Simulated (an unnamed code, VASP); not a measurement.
## Si: VASP beside the unnamed code

File INCAR:

```
SYSTEM = Si
  ALGO = Normal
  EDIFF = 1E-6
  ENCUT = 520
  ISIF = 2
  ISMEAR = 0
  LASPH = .TRUE.
  LCHARG = .FALSE.
  LREAL = .FALSE.
  LWAVE = .FALSE.
  NBANDS = 16
  NELM = 80
  PREC = Accurate
  SIGMA = 0.1
```

KPOINTS

```
k-points
0
G
  6 6 4
  0 0 0
```

The input POSCAR:

```
Si
1.0
    3.8200000000      0.0000000000      0.0000000000
   -1.9100000000      3.3082170425      0.0000000000
    0.0000000000      0.0000000000      6.3200000000
Si
4
Direct
    0.3333333333      0.6666666667      0.0000000000
    0.6666666667      0.3333333333      0.5000000000
    0.3333333333      0.6666666667      0.3740000000
    0.6666666667      0.3333333333      0.8740000000
```

Input for the unnamed code:

```yaml
crystal:
  lattice:
    - [3.82, 0.0, 0.0]
    - [-1.91, 3.3082170425, 0.0]
    - [0.0, 0.0, 6.32]
  atoms:
    - { symbol: Si, position: [0.3333333333, 0.6666666667, 0.0] }
    - { symbol: Si, position: [0.6666666667, 0.3333333333, 0.5] }
    - { symbol: Si, position: [0.3333333333, 0.6666666667, 0.374] }
    - { symbol: Si, position: [0.6666666667, 0.3333333333, 0.874] }
basis:
  ecutwfc: 420
kpoints:
  mp_grid: { grid: [6, 6, 4] }
hamiltonian:
  xc: lda
  pseudopotentials: { kind: paw, paw: { folder: soft_1 } }
scf:
  occupations: { method: gaussian, width: 0.1 }
output:
  forces: true
  stress: true
  eigenvalues: true
```

Alike in both runs: task single point; functional LDA; k mesh 6 × 6 × 4; occupations gaussian, width 0.1 eV; no spin polarisation.

```csv
,VASP,unnamed code
version,VASP 6.6.1,unnamed code
potentials or method,"VASP PAW LDA potentials, release 64 (Si), cutoff 520 eV","scalar-relativistic, plane waves, PAW"
valence electrons in the cell,16,16
```

The unnamed code gave:

```
gap on the k mesh at the Fermi level (eV)                     : 0.30
least direct gap on the mesh (eV)                             : 0.95
pressure (GPa)                                                : -1.3
traceless stress, the component that is largest in VASP (GPa) : -0.24
rms of the force components (eV/Å)                            : 0.005
```

What did VASP give for the same quantities?

gap on the k mesh at the Fermi level (eV): 0.30; least direct gap on the mesh (eV): 0.96; pressure (GPa): -1.2; traceless stress, the component that is largest in VASP (GPa): -0.25; rms of the force components (eV/Å): 0.005.

LDA's correlation is that of Perdew and Zunger in VASP and of Perdew and Wang (1992) in the unnamed code. Atom by atom the forces differ by 0.000 eV/Å (rms over components).

Run times:

|  | VASP | unnamed code |
| --- | --- | --- |
| wall time | not given | 0.6 s |
| run on | 1 core | 4 threads |
| processor | Intel Xeon 8259CL | Intel Xeon Platinum 8488C (Sapphire Rapids) |
| launch command | `mpirun -np 1 vasp_std > vasp.out` | `dft run input.yaml --threads 4 --pin off --max-ram 10240MiB --backend cpu --events-out ev --progress --plain --runs-dir out` |

Each time is that of a single run on a host shared with other jobs, which can slow it. A run may also have computed things that aren't shown. The unnamed code was a development build. These times show the scale of the cost.
